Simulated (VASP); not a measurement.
# ZrSe2 in VASP: single point with PBE+D3(BJ)

Aim: the single point of ZrSe2 with PBE+D3(BJ).

All numbers are computed with VASP 6.6.1; they aren't measurements. Logs are shortened: lines on timing, memory, paths and dates and some standing lists are left out, and cuts for length are marked.

### Step 1. The cell of the first run

The cell holds a slab with vacuum, 3 atoms: a = 3.648 Å, b = 3.648 Å, c = 24.260 Å, α = 90.00°, β = 90.00°, γ = 120.00°.

### Step 2. Single point, PBE+D3(BJ)

INCAR reads:

```
PREC = Accurate
ENCUT = 400
EDIFF = 1E-6
ISMEAR = 0
SIGMA = 0.04
LREAL = False
LASPH = True
NELM = 120
ALGO = Normal
ISIF = 2
LWAVE = False
LCHARG = False
LDIPOL = True
IDIPOL = 3
DIPOL = 0.5 0.5 0.623
GGA = PE
IVDW = 12
NBANDS = 19
GGA_COMPAT = False
NELMDL = -8
```

KPOINTS reads:

```
regular mesh
0
Gamma
  12 12 1
```

POSCAR reads:

```
ZrSe2
1.0
    3.6484476559      0.0000000000      0.0000000000
   -1.8242238279      3.1596483544      0.0000000000
    0.0000000000      0.0000000000     24.2600000000
Se Zr
2 1
Direct
    0.0000000000      0.0000000000      0.5555665082
    0.3333333333      0.6666666667      0.6908606415
    0.6666666667      0.3333333333      0.6230425040
```

Potentials or basis: VASP PAW PBE potentials, release 64 (Se, Zr_sv).

Started as:

```console
$ cat potpaw_PBE.64/Se/POTCAR potpaw_PBE.64/Zr_sv/POTCAR > POTCAR
$ mpirun -np 1 vasp_std > vasp.out
```

OUTCAR:

```text
PREC = Accurate
   ENCUT = 400
   EDIFF = 1E-6
   ISMEAR = 0
   LREAL = False
   LASPH = True
   NELM = 120
   ISIF = 2
   GGA = PE
   IVDW = 12
   NELMDL = -8
 IVDW          = 12

 ion  position               nearest neighbor table
   1  0.000  0.000  0.556-   3 2.67   3 2.67   3 2.67
   2  0.333  0.667  0.691-   3 2.67   3 2.67   3 2.67
   3  0.667  0.333  0.623-   1 2.67   1 2.67   1 2.67   2 2.67   2 2.67   2 2.67

  LATTYP: Found a hexagonal cell.
 ALAT       =     3.6484476559
 C/A-ratio  =     6.6494033321

  Lattice vectors:

 A1 = (   3.6484476559,   0.0000000000,   0.0000000000)
 A2 = (  -1.8242238279,   3.1596483544,   0.0000000000)
 A3 = (   0.0000000000,   0.0000000000,  24.2600000000)

Analysis of symmetry for initial positions (statically):
=====================================================================
 Subroutine PRICEL returns:
 Original cell was already a primitive cell.

 Routine SETGRP: Setting up the symmetry group for a
 hexagonal supercell.

 Subroutine GETGRP returns: Found  6 space group operations
 (whereof  6 operations were pure point group operations)
 out of a pool of 24 trial point group operations.

The static configuration has the point symmetry C_3v.

Analysis of symmetry for dynamics (positions and initial velocities):
=====================================================================
 Subroutine PRICEL returns:
 Original cell was already a primitive cell.

 Routine SETGRP: Setting up the symmetry group for a
 hexagonal supercell.

 Subroutine GETGRP returns: Found  6 space group operations
 (whereof  6 operations were pure point group operations)
 out of a pool of 24 trial point group operations.

The dynamic configuration has the point symmetry C_3v.

 Subroutine INISYM returns: Found  6 space group operations
 (whereof  6 operations are pure point group operations),
 and found     1 'primitive' translations

----------------------------------------------------------------------------------------

                                     Primitive cell

  volume of cell :     279.6647

  direct lattice vectors                    reciprocal lattice vectors
     3.648447656  0.000000000  0.000000000     0.274089173  0.158245458  0.000000000
    -1.824223828  3.159648354  0.000000000     0.000000000  0.316490915  0.000000000
     0.000000000  0.000000000 24.260000000     0.000000000  0.000000000  0.041220115

  length of vectors
     3.648447656  3.648447656 24.260000000     0.316490915  0.316490915  0.041220115

  position of ions in fractional coordinates (direct lattice)
     0.000000000  0.000000000  0.555566508
     0.333333333  0.666666667  0.690860642
     0.666666667  0.333333333  0.623042504

  ion indices of the primitive-cell ions
   primitive index   ion index
                 1           1
                 2           2
                 3           3

----------------------------------------------------------------------------------------

 KPOINTS: regular mesh

Automatic generation of k-mesh.
 Grid dimensions read from file:
 generate k-points for:   12   12    1

 Generating k-lattice:

  Cartesian coordinates                     Fractional coordinates (reciprocal lattice)
     0.022840764  0.013187121  0.000000000     0.083333333 -0.000000000  0.000000000
     0.000000000  0.026374243  0.000000000     0.000000000  0.083333333  0.000000000
     0.000000000  0.000000000  0.041220115     0.000000000  0.000000000  1.000000000

  Length of vectors
     0.026374243  0.026374243  0.041220115

  Shift w.r.t. Gamma in fractional coordinates (k-lattice)
     0.000000000  0.000000000  0.000000000

 Subroutine IBZKPT returns following result:
 ===========================================

 Found     19 irreducible k-points:

 Following reciprocal coordinates:
            Coordinates               Weight
  0.000000  0.000000  0.000000      1.000000
  0.083333  0.000000  0.000000      6.000000
  0.166667  0.000000  0.000000      6.000000
  0.250000 -0.000000  0.000000      6.000000
  0.333333 -0.000000  0.000000      6.000000
  0.416667  0.000000  0.000000      6.000000
[... 11 lines left out ...]
  0.333333  0.250000  0.000000     12.000000
  0.333333  0.333333  0.000000      2.000000
   k-points           NKPTS =     19   k-points in BZ     NKDIM =     19   number of bands    NBANDS=     19
   number of dos      NEDOS =    301   number of ions     NIONS =      3
   total plane-waves  NPLWV =  92160
   dimension x,y,z NGX =    24 NGY =   24 NGZ =  160
   dimension x,y,z NGXF=    48 NGYF=   48 NGZF=  320
   ions per type =               2   1
   NGX,Y,Z   is equivalent  to a cutoff of  10.94, 10.94, 10.96 a.u.
   NGXF,Y,Z  is equivalent  to a cutoff of  21.87, 21.87, 21.93 a.u.
 SYSTEM =  unknown system
   PREC   = accura    normal or accurate (medium, high low for compatibility)
   ISTART =      0    job   : 0-new  1-cont  2-samecut
   ICHARG =      2    charge: 1-file 2-atom 10-const
   ISPIN  =      1    spin polarized calculation?
   LNONCOLLINEAR =      F non collinear calculations
   LSORBIT =      F    spin-orbit coupling
   LASPH  =      T    aspherical Exc in radial PAW
   ENCUT  =  400.0 eV  29.40 Ry    5.42 a.u.   5.95  5.95 39.56*2*pi/ulx,y,z
   NELM   =    120;   NELMIN=  2; NELMDL= -8     # of ELM steps
   EDIFF  = 0.1E-05   stopping-criterion for ELM
   LREAL  =      F    real-space projection
   EDIFFG = 0.1E-04   stopping-criterion for IOM
   NSW    =      0    number of steps for IOM
   IBRION =     -1    ionic relax: 0-MD 1-quasi-New 2-CG
   NFREE  =      0    steps in history (QN), initial steepest desc. (CG)
   ISIF   =      2    stress and relaxation
   ISYM   =      2    0-nonsym 1-usesym 2-fastsym
   POTIM  = 0.5000    time-step for ionic-motion
   TEBEG  =    0.0;   TEEND  =   0.0 temperature during run
   PSTRESS=    0.0 pullay stress
   NELECT =      24.0000    total number of electrons
   NUPDOWN=      -1.0000    fix difference up-down
   EMIN   =  10.00;   EMAX   =-10.00  energy-range for DOS
   EFERMI =   0.00;   METHOD = LEGACY
   ISMEAR =     0;   SIGMA  =   0.04  broadening in eV -4-tet -1-fermi 0-gaus
   EFERMI_NEDOS =   21; number of points for ismear=-14 and -15
   IALGO  =     38    algorithm
   IMIX   =      4    mixing-type and parameters
     AMIX     =   0.40;   BMIX     =  1.00
     AMIX_MAG =   1.60;   BMIX_MAG =  1.00
  volume/ion in A,a.u.               =      93.22       629.09
  Fermi-wavevector in a.u.,A,eV,Ry     =   0.722103  1.364577  7.094530  0.521433
  Thomas-Fermi vector in A             =   1.811981
   LORBIT       =      0    0 simple, 1 ext, 2 COOP (PROOUT), +10 PAW based schemes
   GGA     = PE    functional components
   LHFCALC =     F    Hartree Fock is set to
   AEXX    =    0.0000 exact exchange contribution
   IVDW    =    12    specifies the selected vdW correction
   LEPSILON=     F    determine dielectric tensor
   LRPA    =     F    only Hartree local field effects (RPA)
 non-spin polarized calculation
 Gauss-broadening in eV      SIGMA  =   0.04
  energy-cutoff  :      400.00
  volume of cell :      279.66
 maximum number of plane-waves:      5121
 NGX is ok and might be reduce to    24
   NGX = 11   NGY = 11   NGZ = 79

 dipolmoment           0.000000      0.000000     -0.000001 electrons x Angstroem

 number of electron      23.9999998 magnetization

 dipolmoment           0.000000      0.000000      0.001237 electrons x Angstroem

 Free energy of the ion-electron system (eV)
  ---------------------------------------------------
  ext. energy  EPLUGINS =         0.00000000
  ---------------------------------------------------
  free energy    TOTEN  =       -19.48857248 eV

  energy without entropy =      -19.48777571  energy(sigma->0) =      -19.48817409

 E-fermi :  -2.5691     XC(G=0):  -2.9709

 val. band max:       -2.8568904264   @ k =   0.0833   0.0000   0.0000
 cond. band min:      -2.5635161258   @ k =   0.5000  -0.0000   0.0000
 fundamental gap:      0.2933743006
 Fermi energy:        -2.5690774304

 k-point     1 :       0.0000    0.0000    0.0000
  band No.  band energies     occupation
      1     -52.0145      2.00000
      2     -30.0920      2.00000
      3     -29.9475      2.00000
      4     -29.9475      2.00000
      5     -15.9567      2.00000
      6     -15.0799      2.00000
[... 11 lines left out ...]
     18       1.8141      0.00000
     19       2.3305      0.00000

 k-point     2 :       0.0833    0.0000    0.0000
  band No.  band energies     occupation
      1     -52.0132      2.00000
      2     -30.0876      2.00000
      3     -29.9657      2.00000
      4     -29.9514      2.00000
      5     -15.8860      2.00000
      6     -15.0700      2.00000
[... 11 lines left out ...]
     18       2.0709      0.00000
     19       2.4725      0.00000

 k-point     3 :       0.1667    0.0000    0.0000
  band No.  band energies     occupation
      1     -52.0095      2.00000
      2     -30.0758      2.00000
      3     -30.0149      2.00000
      4     -29.9621      2.00000
      5     -15.6882      2.00000
      6     -15.0412      2.00000
[... 11 lines left out ...]
     18       2.5749      0.00000
     19       2.8392      0.00000

 k-point     4 :       0.2500   -0.0000    0.0000
  band No.  band energies     occupation
      1     -52.0044      2.00000
      2     -30.0830      2.00000
      3     -30.0579      2.00000
      4     -29.9766      2.00000
      5     -15.4107      2.00000
      6     -14.9907      2.00000
[... 297 lines left out ...]
     18       4.3822      0.00000
     19       4.4924      0.00000

 k-point    18 :       0.3333    0.2500    0.0000
  band No.  band energies     occupation
      1     -51.9923      2.00000
      2     -30.1628      2.00000
      3     -30.0855      2.00000
      4     -30.0202      2.00000
      5     -14.8263      2.00000
      6     -14.6943      2.00000
[... 11 lines left out ...]
     18       4.4027      0.00000
     19       4.5653      0.00000

 k-point    19 :       0.3333    0.3333    0.0000
  band No.  band energies     occupation
      1     -51.9916      2.00000
      2     -30.1298      2.00000
      3     -30.1291      2.00000
      4     -30.0181      2.00000
      5     -14.7465      2.00000
      6     -14.7216      2.00000
[... 11 lines left out ...]
     18       4.4279      0.00000
     19       5.3076      0.00000

------------------------ aborting loop because EDIFF is reached ----------------------------------------

 vacuum level on the upper side and lower side of the slab       (xc-potential included)        -0.002        -0.020

 Edisp (eV)   -0.86143

 E8    (eV) :    -0.4129

  FORCE on cell =-STRESS in cart. coord.  units (eV):
  Direction    XX          YY          ZZ          XY          YZ          ZX
  --------------------------------------------------------------------------------------
  -------------------------------------------------------------------------------------
  Total       1.77089     1.77089     0.07572     0.00000     0.00000     0.00000
  in kB      10.14526    10.14526     0.43378     0.00000     0.00000     0.00000
  external pressure =        6.91 kB  Pullay stress =        0.00 kB

 VOLUME and BASIS-vectors are now :
 -----------------------------------------------------------------------------
  energy-cutoff  :      400.00
  volume of cell :      279.66
      direct lattice vectors                 reciprocal lattice vectors
     3.648447656  0.000000000  0.000000000     0.274089173  0.158245458  0.000000000
    -1.824223828  3.159648354  0.000000000     0.000000000  0.316490915  0.000000000
     0.000000000  0.000000000 24.260000000     0.000000000  0.000000000  0.041220115

 POSITION                                       TOTAL-FORCE (eV/Angst)
 -----------------------------------------------------------------------------------
      0.00000      0.00000     13.47804        -0.000000      0.000000     -0.069822
     -0.00000      2.10643     16.76028        -0.000000      0.000000      0.005310
      1.82422      1.05322     15.11501         0.000000     -0.000000      0.064512
 -----------------------------------------------------------------------------------
    total drift:                               -0.000000      0.000000     -0.000095

  FREE ENERGIE OF THE ION-ELECTRON SYSTEM (eV)
  ---------------------------------------------------
  free  energy   TOTEN  =       -20.3500069869 eV

  energy  without entropy=      -20.3492102194  energy(sigma->0) =      -20.34960860

 vacuum level on the upper side and lower side of the slab         2.580         2.562
```

Run time: 64 s. Hardware: 1 thread of Intel Xeon Platinum 8375C at 2.90GHz (Ice Lake), shared host; peak memory 0.32 GiB.

Results:

- Free energy: -20.3500 eV
- Largest force: 0.070 eV/Å
- Band gap on the k mesh: zero (filled and empty bands overlap)
- Dispersion energy per atom: -0.287 eV

Forces in eV/Å, atoms in the order of the input:
```
Se   0.000  0.000 -0.070
Se   0.000  0.000  0.005
Zr   0.000  0.000  0.065
```

Levels at points of the mesh, in eV from the Fermi level:
```tsv
k point	band 10	band 11	band 12	band 13	band 14	band 15
(0.00, 0.00, 0.00)	-1.65	0.01	0.01	1.03	1.03	1.26
(0.50, 0.00, 0.00)	-2.61	-1.85	-1.09	0.01	2.81	3.28
```

The gap in the log of VASP goes by the Fermi energy; the results here count the filled bands.